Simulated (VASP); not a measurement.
# Na (Im-3m) in VASP: notebook

Runs on Na. Level: PBEsol+D3(BJ). Tasks: single point, relaxation of cell and atoms.

Program: VASP 6.6.1. These are calculated values, not measurements. Logs are shortened: lines on timing, memory, paths and dates and some standing lists are left out, and cuts for length are marked.

## 1. The cell of the first run

It takes space group Im-3m (No. 229, cubic). The conventional cell has a = 2.979 Å, b = 2.979 Å, c = 2.979 Å, α = 90.00°, β = 90.00°, γ = 90.00°. Within 3.4 Å of Na (site symmetry m-3m) lie 14 Na at 2.58 to 2.98 Å.

## 2. Single point, PBEsol+D3(BJ)

File INCAR:

```
  ALGO = Normal
  EDIFF = 1E-6
  ENCUT = 500
  GGA = PS
  GGA_COMPAT = F
  ISIF = 2
  ISMEAR = 0
  IVDW = 12
  LASPH = T
  LCHARG = T
  LELF = T
  LREAL = F
  LVHAR = T
  LWAVE = F
  NBANDS = 10
  NELM = 120
  PREC = Accurate
  SIGMA = 0.1
```

File KPOINTS:

```
k-points
0
Gamma
  22 22 22
```

File POSCAR:

```
Na
1.0
   -1.4896154334      1.4896154334      1.4896154334
    1.4896154334     -1.4896154334      1.4896154334
    1.4896154334      1.4896154334     -1.4896154334
Na
1
Direct
    0.0000000000      0.0000000000      0.0000000000
```

Potentials or basis: VASP PAW PBE potentials, release 64 (Na_pv).

Launch:

```
cat potpaw_PBE.64/Na_pv/POTCAR > POTCAR
mpirun -np 1 vasp_std > vasp.out
```

OUTCAR:

```text
EDIFF = 1E-6
   ENCUT = 500
   GGA = PS
   ISIF = 2
   ISMEAR = 0
   IVDW = 12
   LASPH = T
   LREAL = F
   NELM = 120
   PREC = Accurate
 IVDW          = 12

 ion  position               nearest neighbor table
   1  0.000  0.000  0.000-

  LATTYP: Found a body centered cubic cell.
 ALAT       =     2.9792308668

  Lattice vectors:

 A1 = (  -1.4896154334,   1.4896154334,   1.4896154334)
 A2 = (   1.4896154334,  -1.4896154334,   1.4896154334)
 A3 = (   1.4896154334,   1.4896154334,  -1.4896154334)

Analysis of symmetry for initial positions (statically):
=====================================================================
 Subroutine PRICEL returns:
 Original cell was already a primitive cell.

 Routine SETGRP: Setting up the symmetry group for a
 body centered cubic supercell.

 Subroutine GETGRP returns: Found 48 space group operations
 (whereof 48 operations were pure point group operations)
 out of a pool of 48 trial point group operations.

The static configuration has the point symmetry O_h .

Analysis of symmetry for dynamics (positions and initial velocities):
=====================================================================
 Subroutine PRICEL returns:
 Original cell was already a primitive cell.

 Routine SETGRP: Setting up the symmetry group for a
 body centered cubic supercell.

 Subroutine GETGRP returns: Found 48 space group operations
 (whereof 48 operations were pure point group operations)
 out of a pool of 48 trial point group operations.

The dynamic configuration has the point symmetry O_h .

 Subroutine INISYM returns: Found 48 space group operations
 (whereof 48 operations are pure point group operations),
 and found     1 'primitive' translations

----------------------------------------------------------------------------------------

                                     Primitive cell

  volume of cell :      13.2216

  direct lattice vectors                    reciprocal lattice vectors
    -1.489615433  1.489615433  1.489615433     0.000000000  0.335657102  0.335657102
     1.489615433 -1.489615433  1.489615433     0.335657102  0.000000000  0.335657102
     1.489615433  1.489615433 -1.489615433     0.335657102  0.335657102  0.000000000

  length of vectors
     2.580089614  2.580089614  2.580089614     0.474690826  0.474690826  0.474690826

  position of ions in fractional coordinates (direct lattice)
     0.000000000  0.000000000  0.000000000

  ion indices of the primitive-cell ions
   primitive index   ion index
                 1           1

----------------------------------------------------------------------------------------

 KPOINTS: k-points

Automatic generation of k-mesh.
 Grid dimensions read from file:
 generate k-points for:   22   22   22

 Generating k-lattice:

  Cartesian coordinates                     Fractional coordinates (reciprocal lattice)
     0.000000000  0.015257141  0.015257141     0.045454545  0.000000000  0.000000000
     0.015257141  0.000000000  0.015257141     0.000000000  0.045454545  0.000000000
     0.015257141  0.015257141  0.000000000     0.000000000  0.000000000  0.045454545

  Length of vectors
     0.021576856  0.021576856  0.021576856

  Shift w.r.t. Gamma in fractional coordinates (k-lattice)
     0.000000000  0.000000000  0.000000000

 Subroutine IBZKPT returns following result:
 ===========================================

 Found    328 irreducible k-points:

 Following reciprocal coordinates:
            Coordinates               Weight
  0.000000  0.000000  0.000000      1.000000
  0.045455  0.000000  0.000000     12.000000
  0.090909  0.000000  0.000000     12.000000
  0.136364  0.000000  0.000000     12.000000
  0.181818  0.000000  0.000000     12.000000
  0.227273  0.000000  0.000000     12.000000
[... 16 lines left out ...]
  0.090909  0.090909  0.000000     24.000000
  0.136364  0.090909  0.000000     48.000000
 [... further k-points ...]
   k-points           NKPTS =    328   k-points in BZ     NKDIM =    328   number of bands    NBANDS=     10
   number of dos      NEDOS =    301   number of ions     NIONS =      1
   total plane-waves  NPLWV =   8000
   dimension x,y,z NGX =    20 NGY =   20 NGZ =   20
   dimension x,y,z NGXF=    40 NGYF=   40 NGZF=   40
   ions per type =               1
   NGX,Y,Z   is equivalent  to a cutoff of  12.89, 12.89, 12.89 a.u.
   NGXF,Y,Z  is equivalent  to a cutoff of  25.77, 25.77, 25.77 a.u.
 SYSTEM =  unknown system
   PREC   = accura    normal or accurate (medium, high low for compatibility)
   ISTART =      0    job   : 0-new  1-cont  2-samecut
   ICHARG =      2    charge: 1-file 2-atom 10-const
   ISPIN  =      1    spin polarized calculation?
   LNONCOLLINEAR =      F non collinear calculations
   LSORBIT =      F    spin-orbit coupling
   LASPH  =      T    aspherical Exc in radial PAW
   ENCUT  =  500.0 eV  36.75 Ry    6.06 a.u.   4.70  4.70  4.70*2*pi/ulx,y,z
   NELM   =    120;   NELMIN=  2; NELMDL= -5     # of ELM steps
[... 27 lines left out ...]
   AEXX    =    0.0000 exact exchange contribution
   IVDW    =    12    specifies the selected vdW correction
   LEPSILON=     F    determine dielectric tensor
   LRPA    =     F    only Hartree local field effects (RPA)
 non-spin polarized calculation
 Gauss-broadening in eV      SIGMA  =   0.10
  energy-cutoff  :      500.00
  volume of cell :       13.22
 maximum number of plane-waves:       370
   NGX =  9   NGY =  9   NGZ =  9

 number of electron       6.9999995 magnetization

 Free energy of the ion-electron system (eV)
  ---------------------------------------------------
  ext. energy  EPLUGINS =         0.00000000
  ---------------------------------------------------
  free energy    TOTEN  =         0.27609175 eV

  energy without entropy =        0.27734653  energy(sigma->0) =        0.27671914

 E-fermi :   5.8874     XC(G=0): -10.0682

 val. band max:        5.8753827631   @ k =  -0.3636   0.4091   0.1818
 cond. band min:       5.9063695494   @ k =   0.3182   0.1818   0.0000
 fundamental gap:      0.0309867863
 Fermi energy:         5.8874385872

 k-point     1 :       0.0000    0.0000    0.0000
  band No.  band energies     occupation
      1     -19.4346      2.00000
      2     -19.4346      2.00000
      3     -19.4346      2.00000
      4      -0.4393      2.00000
      5      25.6680      0.00000
      6      25.6680      0.00000
      7      25.6681      0.00000
      8      27.7043      0.00000
      9      27.7043      0.00000
     10      28.9641      0.00000

 k-point     2 :       0.0455    0.0000    0.0000
  band No.  band energies     occupation
      1     -19.4533      2.00000
      2     -19.4392      2.00000
      3     -19.4349      2.00000
      4      -0.3588      2.00000
      5      24.8505      0.00000
      6      25.1309      0.00000
      7      25.6560      0.00000
      8      26.9150      0.00000
      9      27.1247      0.00000
     10      29.6426      0.00000

 k-point     3 :       0.0909    0.0000    0.0000
  band No.  band energies     occupation
      1     -19.5072      2.00000
      2     -19.4526      2.00000
      3     -19.4358      2.00000
      4      -0.1193      2.00000
      5      22.9132      0.00000
      6      24.1035      0.00000
      7      25.6224      0.00000
      8      26.2761      0.00000
      9      26.7874      0.00000
     10      30.7836      0.00000

 k-point     4 :       0.1364    0.0000    0.0000
  band No.  band energies     occupation
      1     -19.5908      2.00000
      2     -19.4737      2.00000
      3     -19.4371      2.00000
      4       0.2725      2.00000
      5      20.8385      0.00000
      6      23.0414      0.00000
      7      25.4945      0.00000
      8      25.5737      0.00000
      9      26.9042      0.00000
     10      31.9664      0.00000
[... 222 lines left out ...]
 k-point    22 :       0.4545    0.0455    0.0000
  band No.  band energies     occupation
      1     -20.2604      2.00000
      2     -19.6624      2.00000
      3     -19.4555      2.00000
      4       6.9117      0.00000
      5       8.4502      0.00000
      6      18.3471      0.00000
      7      23.1131      0.00000
      8      24.8358      0.00000
      9      27.3042      0.00000
     10      34.0197      0.00000

 k-point    23 :       0.0909    0.0909    0.0000
  band No.  band energies     occupation
      1     -19.6358      2.00000
      2     -19.4740      2.00000
      3     -19.4513      2.00000
      4       0.5035      2.00000
      5      20.3896      0.00000
      6      21.5236      0.00000
      7      25.4332      0.00000
      8      25.6989      0.00000
      9      27.7200      0.00000
     10      31.1980      0.00000

 k-point    24 :       0.1364    0.0909    0.0000
  band No.  band energies     occupation
      1     -19.7315      2.00000
      2     -19.5001      2.00000
      3     -19.4569      2.00000
      4       1.0313      2.00000
      5      18.6748      0.00000
      6      20.4535      0.00000
      7      25.2534      0.00000
      8      25.4425      0.00000
      9      27.9635      0.00000
     10      32.2210      0.00000

 [... further k-points ...]

------------------------ aborting loop because EDIFF is reached ----------------------------------------

 Edisp (eV)   -0.44557

 E8    (eV) :    -0.3164

  FORCE on cell =-STRESS in cart. coord.  units (eV):
  Direction    XX          YY          ZZ          XY          YZ          ZX
  --------------------------------------------------------------------------------------
  -------------------------------------------------------------------------------------
  Total       3.94796     3.94796     3.94796     0.00000    -0.00000    -0.00000
  in kB     478.41011   478.41011   478.41011     0.00000    -0.00000    -0.00000
  external pressure =      478.41 kB  Pullay stress =        0.00 kB

 VOLUME and BASIS-vectors are now :
 -----------------------------------------------------------------------------
  energy-cutoff  :      500.00
  volume of cell :       13.22
      direct lattice vectors                 reciprocal lattice vectors
    -1.489615433  1.489615433  1.489615433     0.000000000  0.335657102  0.335657102
     1.489615433 -1.489615433  1.489615433     0.335657102  0.000000000  0.335657102
     1.489615433  1.489615433 -1.489615433     0.335657102  0.335657102  0.000000000

 POSITION                                       TOTAL-FORCE (eV/Angst)
 -----------------------------------------------------------------------------------
      0.00000      0.00000      0.00000        -0.000000      0.000000     -0.000000
 -----------------------------------------------------------------------------------
    total drift:                                0.000000      0.000000      0.000000

  FREE ENERGIE OF THE ION-ELECTRON SYSTEM (eV)
  ---------------------------------------------------
  free  energy   TOTEN  =        -0.1694781894 eV

  energy  without entropy=       -0.1682234067  energy(sigma->0) =       -0.16885080
```

Wall time 23 s (1 thread of Intel Xeon 8481C, shared host); peak memory 0.16 GiB.

What came out:

| Property | Result |
| --- | --- |
| Free energy | -0.1695 eV |
| Pressure | 47.8 GPa |
| Band gap on the k mesh | zero (an odd number of electrons rules out a gap without spin polarisation) |
| Dispersion energy per atom | -0.446 eV |

Caveat: the cell stands under pressure; the PAW data sets were made with another functional, which shifts forces and pressure a little.

## 3. Relaxation of cell and atoms, PBEsol+D3(BJ), target pressure 48 GPa, at which the enthalpy is minimised

This run uses another cell than the first one, of 9.67 Å³/atom.

File INCAR:

```
PREC = Accurate ; ENCUT = 500
EDIFF = 1E-7 ; ISMEAR = 0
SIGMA = 0.1 ; LREAL = F
LASPH = T ; NELM = 120
ALGO = Normal ; ISIF = 3
LWAVE = F ; LCHARG = F
GGA = PS ; IVDW = 12
IBRION = 2 ; NSW = 70
EDIFFG = -0.004 ; PSTRESS = 480.0
GGA_COMPAT = F ; NELMIN = 4
```

File KPOINTS:

```
regular mesh
0
Gamma
  22 22 22
```

File POSCAR:

```
Na
1.0
   -1.3419719143      1.3419719143      1.3419719143
    1.3419719143     -1.3419719143      1.3419719143
    1.3419719143      1.3419719143     -1.3419719143
Na
1
Direct
    0.0000000000      0.0000000000      0.0000000000
```

Potentials or basis: VASP PAW PBE potentials, release 64 (Na_pv).

Launch:

```
cat potpaw_PBE.64/Na_pv/POTCAR > POTCAR
mpirun -np 1 vasp_std > vasp.out
```

Run time: 2.8 min. Hardware: 1 thread of Intel Xeon 8481C, shared host; peak memory 0.14 GiB.

The run converged. Its results:

- Free energy: -0.1505 eV
- Relaxed volume: 13.19 Å³/atom
- Relaxed cell: a = 2.578 Å, b = 2.578 Å, c = 2.578 Å, α = 109.47°, β = 109.47°, γ = 109.47°
- Space group after relaxing (to 0.1 Å): Im-3m (No. 229)
- Energy change on relaxing (the run minimises the enthalpy): -1705.4 meV/atom
- Ionic steps: 19
- Pressure after relaxing: 48.0 GPa
- Band gap on the k mesh: zero (an odd number of electrons rules out a gap without spin polarisation)
- Dispersion energy per atom: -0.447 eV

The path:
| step | energy change (eV) | largest force (eV/Å) | pressure (GPa) | volume (Å³) |
| --- | --- | --- | --- | --- |
| 1 | 0.0000 | 0.0000 | 120.93 | 9.67 |
| 2 | -2.5054 | 0.0000 | 20.33 | 17.22 |
| 3 | -1.7394 | 0.0000 | 46.73 | 13.30 |
| 4 | -1.7116 | 0.0000 | 47.78 | 13.21 |
| 5 | -1.6880 | 0.0000 | 48.68 | 13.13 |
| 6 | -1.6884 | 0.0000 | 48.66 | 13.13 |
| 7 | -1.6895 | 0.0000 | 48.62 | 13.14 |
| 8 | -1.6895 | 0.0000 | 48.62 | 13.14 |
| 9 | -1.6895 | 0.0000 | 48.62 | 13.14 |
| 10 | -1.6896 | 0.0000 | 48.62 | 13.14 |
| 11 | -1.6897 | 0.0000 | 48.61 | 13.14 |
| 12 | -1.6899 | 0.0000 | 48.61 | 13.14 |
| 13 | -1.6902 | 0.0000 | 48.59 | 13.14 |
| 14 | -1.6910 | 0.0000 | 48.56 | 13.14 |
| 15 | -1.6925 | 0.0000 | 48.50 | 13.15 |
| 16 | -1.6956 | 0.0000 | 48.38 | 13.16 |
| 17 | -1.7017 | 0.0000 | 48.14 | 13.18 |
| 18 | -1.7139 | 0.0000 | 47.67 | 13.22 |
| 19 | -1.7054 | 0.0000 | 48.04 | 13.19 |

Final structure:
```cif
data_structure
_symmetry_space_group_name_H-M 'P 1'
_symmetry_Int_Tables_number 1
_cell_length_a 2.5780
_cell_length_b 2.5780
_cell_length_c 2.5780
_cell_angle_alpha 109.471
_cell_angle_beta 109.471
_cell_angle_gamma 109.471
_cell_volume 13.19
loop_
_atom_site_label
_atom_site_type_symbol
_atom_site_fract_x
_atom_site_fract_y
_atom_site_fract_z
_atom_site_occupancy
Na1 Na 0.00000 0.00000 0.00000 1
```

Levels at points of the mesh, in eV from the Fermi level:
| k point | band 1 | band 2 | band 3 | band 4 | band 5 | band 6 | band 7 |
| --- | --- | --- | --- | --- | --- | --- | --- |
| (0.00, 0.00, 0.00) | -25.33 | -25.33 | -25.33 | -6.34 | 19.80 | 19.80 | 19.80 |
| (0.50, 0.00, 0.00) | -26.17 | -25.55 | -25.34 | 1.32 | 2.16 | 12.86 | 16.94 |
| (0.50, 0.50, 0.50) | -25.85 | -25.85 | -25.85 | 5.56 | 5.56 | 10.03 | 10.03 |

Caveat: the cell is relaxed towards a set pressure, so the run minimises the enthalpy, not the energy; the volume moved by over 15 % at a fixed basis, so the end points are rough; the PAW data sets were made with another functional, which shifts forces and pressure a little. Zero-point motion and thermal expansion aren't in these numbers.

## 4. Single point, PBEsol+D3(BJ)

This run uses another cell than the first one, of 8.05 Å³/atom.

File INCAR:

```
SYSTEM = Na
PREC = Accurate ; ENCUT = 500
EDIFF = 1E-6 ; ISMEAR = 0
SIGMA = 0.1 ; LREAL = .FALSE.
LASPH = .TRUE. ; NELM = 120
ALGO = Normal ; ISIF = 2
LWAVE = .FALSE. ; LCHARG = .FALSE.
GGA = PS ; IVDW = 12
NBANDS = 10 ; GGA_COMPAT = .FALSE.
```

File KPOINTS:

```
Automatic mesh
0
G
  14 14 14
  0 0 0
```

File POSCAR:

```
Na
1.0
   -1.2624779104      1.2624779104      1.2624779104
    1.2624779104     -1.2624779104      1.2624779104
    1.2624779104      1.2624779104     -1.2624779104
Na
1
Direct
    0.0000000000      0.0000000000      0.0000000000
```

Launch:

```
cat potpaw_PBE.64/Na_pv/POTCAR > POTCAR
mpirun -np 1 vasp_std > vasp.out
```

Run time: 3.6 s. Hardware: 1 thread of Intel Xeon 8481C, shared host; peak memory 0.13 GiB.

It converged, with:

```
Free energy                : 3.1430 eV
Pressure                   : 201.9 GPa
Band gap on the k mesh     : zero (an odd number of electrons rules out a gap without spin polarisation)
Dispersion energy per atom : -0.735 eV
```

Levels at points of the mesh, in eV from the Fermi level:
| k point | band 1 | band 2 | band 3 | band 4 | band 5 | band 6 |
| --- | --- | --- | --- | --- | --- | --- |
| (0.00, 0.00, 0.00) | -27.41 | -27.41 | -27.41 | -8.27 | 24.13 | 24.13 |
| (0.50, 0.00, 0.00) | -30.06 | -28.06 | -27.48 | 1.88 | 2.07 | 14.54 |
| (0.50, 0.50, 0.50) | -28.94 | -28.94 | -28.94 | 4.48 | 4.48 | 13.88 |

Caveat: the cell stands under pressure; the PAW data sets were made with another functional, which shifts forces and pressure a little.

## 5. Single point, PBEsol+D3(BJ)

This run uses another cell than the first one, of 6.93 Å³/atom.

File INCAR:

```
ALGO = Normal
EDIFF = 1E-6
ENCUT = 500
GGA = PS
GGA_COMPAT = F
ISIF = 2
ISMEAR = 0
IVDW = 12
LASPH = T
LCHARG = T
LELF = T
LREAL = F
LVHAR = T
LWAVE = F
NBANDS = 10
NELM = 120
PREC = Accurate
SIGMA = 0.1
```

File KPOINTS:

```
k-points
0
Gamma
  22 22 22
```

File POSCAR:

```
Na
1.0
   -1.2013041954      1.2013041954      1.2013041954
    1.2013041954     -1.2013041954      1.2013041954
    1.2013041954      1.2013041954     -1.2013041954
Na
1
Direct
    0.0000000000      0.0000000000      0.0000000000
```

Launch:

```
cat potpaw_PBE.64/Na_pv/POTCAR > POTCAR
mpirun -np 1 vasp_std > vasp.out
```

It took 9.9 s on 1 thread of Intel Xeon 8481C, shared host; peak memory 0.14 GiB.

The run converged. Its results:

| Property | Result |
| --- | --- |
| Free energy | 4.8669 eV |
| Pressure | 303.3 GPa |
| Band gap on the k mesh | zero (an odd number of electrons rules out a gap without spin polarisation) |
| Dispersion energy per atom | -0.854 eV |

Levels at points of the mesh, in eV from the Fermi level:
```tsv
k point	band 1	band 2	band 3	band 4	band 5	band 6	band 7
(0.00, 0.00, 0.00)	-28.49	-28.49	-28.49	-8.85	25.30	25.30	25.30
(0.50, 0.00, 0.00)	-32.09	-29.35	-28.59	1.48	2.34	14.70	22.78
(0.50, 0.50, 0.50)	-30.53	-30.53	-30.53	3.62	3.62	15.19	15.19
```

Caveat: atoms lie so close that the PAW spheres overlap strongly, which falsifies energies and pressures; the cell stands under pressure; the PAW data sets were made with another functional, which shifts forces and pressure a little.

## 6. The runs side by side

```csv
task,cell,k mesh,gap on the mesh (eV),pressure (GPa)
single point,"a = 2.580 Å, angles 109.5°, 1 atom",22 × 22 × 22,none,47.8
relaxation of cell and atoms,"relaxed to 48 GPa from a = 2.324 Å, angles 109.5°, 1 atom",22 × 22 × 22,none,48.0
single point,"a = 2.187 Å, angles 109.5°, 1 atom",14 × 14 × 14,none,201.9
single point,"a = 2.081 Å, angles 109.5°, 1 atom",22 × 22 × 22,none,303.3
```

Alike in all rows: level PBEsol+D3(BJ); potentials or basis VASP PAW PBE potentials, release 64 (Na_pv); no spin polarisation; cutoff (eV) 500; smearing gaussian 0.1 eV.

Caveats: the PAW data sets were made with another functional, which shifts forces and pressure a little; the cell stands under pressure (at least some runs); the cell is relaxed towards a set pressure, so the run minimises the enthalpy, not the energy (at least some runs); the volume moved by over 15 % at a fixed basis, so the end points are rough (at least some runs); atoms lie so close that the PAW spheres overlap strongly, which falsifies energies and pressures (at least some runs).

Total energies depend on the potentials used, so only differences within one code and one set of settings carry meaning.

The gap in the log of VASP goes by the Fermi energy; the results here count the filled bands.